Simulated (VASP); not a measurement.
Set up this calculation in VASP 6.6.1, as the native input.

```yaml
Task: single point
Functional: r2SCAN
Potentials_or_basis: VASP PAW PBE potentials, release 64 (Rh_pv)
Cutoff: 520 eV
k_mesh: 15 × 15 × 4
Occupations: fermi-dirac, width 0.1 eV
Spin: no spin polarisation
Dipole_correction: no
Further_INCAR_settings: ALGO = Normal; EDIFF = 1e-06; NBANDS = 38
```

Rh:

```
Rh
1.0
     2.69037    0.00000    0.00000
    -1.34518    2.32993    0.00000
     0.00000    0.00000    8.77948
Rh
4
Direct
  0.00000 0.00000 0.00000
  0.00000 0.00000 0.50000
  0.33333 0.66667 0.25000
  0.66667 0.33333 0.75000
```

This isn't the form of Rh at room conditions, which is fcc.

These files were run (other wordings do the same):

POSCAR

```
Rh
1.0
    2.6903684778      0.0000000000      0.0000000000
   -1.3451842389      2.3299274473      0.0000000000
    0.0000000000      0.0000000000      8.7794785977
Rh
4
Direct
    0.0000000000      1.0000000000      0.0000000000
    0.0000000000      1.0000000000      0.5000000000
    0.3333333333      0.6666666667      0.2500000000
    0.6666666667      0.3333333333      0.7500000000
```

INCAR.step1

```
SYSTEM = Rh
PREC = Accurate
ENCUT = 520
ISMEAR = -1
SIGMA = 0.1
LREAL = .False.
LASPH = .True.
NELM = 80
NBANDS = 38
GGA = PE
ALGO = Normal
EDIFF = 1E-4
LWAVE = .True.
LCHARG = .False.
```

INCAR.step2

```
SYSTEM = Rh
PREC = Accurate
ENCUT = 520
EDIFF = 1E-6
ISMEAR = -1
SIGMA = 0.1
LREAL = .False.
LASPH = .True.
NELM = 80
ALGO = Normal
ISIF = 2
LWAVE = .False.
LCHARG = .False.
METAGGA = R2SCAN
LMIXTAU = .True.
NBANDS = 38
ISTART = 1
```

KPOINTS

```
regular mesh
0
Gamma
  15 15 4
  0 0 0
```

Potentials or basis: VASP PAW PBE potentials, release 64 (Rh_pv).

Command:

```bash
$ cat potpaw_PBE.64/Rh_pv/POTCAR > POTCAR
$ cp INCAR.step1 INCAR
$ mpirun -np 1 vasp_std > vasp.out
$ cp INCAR.step2 INCAR
$ mpirun -np 1 vasp_std > vasp.out
```

It gave:

```json
{
  "Pressure": "1.2 GPa",
  "Band gap on the k mesh": "zero (bands 30 and 31 overlap by 1.98 eV)"
}
```

Caveat: the PAW data sets were made with another functional, which shifts forces and pressure a little.

Wall time 19 min on 1 thread of Intel Xeon 8259CL, on a shared host, peak memory 0.25 GiB.
